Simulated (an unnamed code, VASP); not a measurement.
**One calculation of GaCo, two programs**

```
CELL_PARAMETERS angstrom
2.88158 0.00000 0.00000
0.00000 2.88158 0.00000
0.00000 0.00000 2.88158
ATOMIC_POSITIONS crystal
Ga 0.50000 0.50000 0.50000
Co 0.00000 0.00000 0.00000
```

Alike in both runs: task single point; functional PBE; k mesh 20 × 20 × 20; occupations gaussian, width 0.1 eV; collinear spin.

```csv
,VASP,unnamed code
version,VASP 6.6.1,unnamed code
potentials or method,"VASP PAW PBE potentials, release 64 (Ga_d, Co)","scalar-relativistic, plane waves, PAW"
plane-wave cutoff (eV),520,420
valence electrons in the cell,22,30
```

The unnamed code gave:

* gap on the k mesh at the Fermi level (eV): none
* pressure (GPa): 0.0
* net moment per atom (μB): 0.03
* size of the moment on the site where the two differ most (μB): 0.06

**Question.** What did VASP give for the same quantities?

**Answer.** gap on the k mesh at the Fermi level (eV): none; pressure (GPa): 0.2; net moment per atom (μB): 0.02; size of the moment on the site where the two differ most (μB): 0.04.

Site moments also hang on the region over which each program counts them. A gap of «none» marks a metal or a gap that the smearing closes. VASP's potentials hold 22 valence electrons a cell and the unnamed code's 30, so a difference there can come from the potentials and not from the codes. The unnamed code's warnings: stability check not made.

How long it took:

- unnamed code: 41 s of wall time on 1 thread of an Arm Neoverse V2, started by `dft run input.yaml --threads 1 --pin off --max-ram 2560MiB --backend cpu --events-out ev --progress --plain --runs-dir out`.

Each run was timed once on a shared host, so it is rough. A time includes anything else that the run computed. The unnamed code was a development build. These times show the scale of the cost.
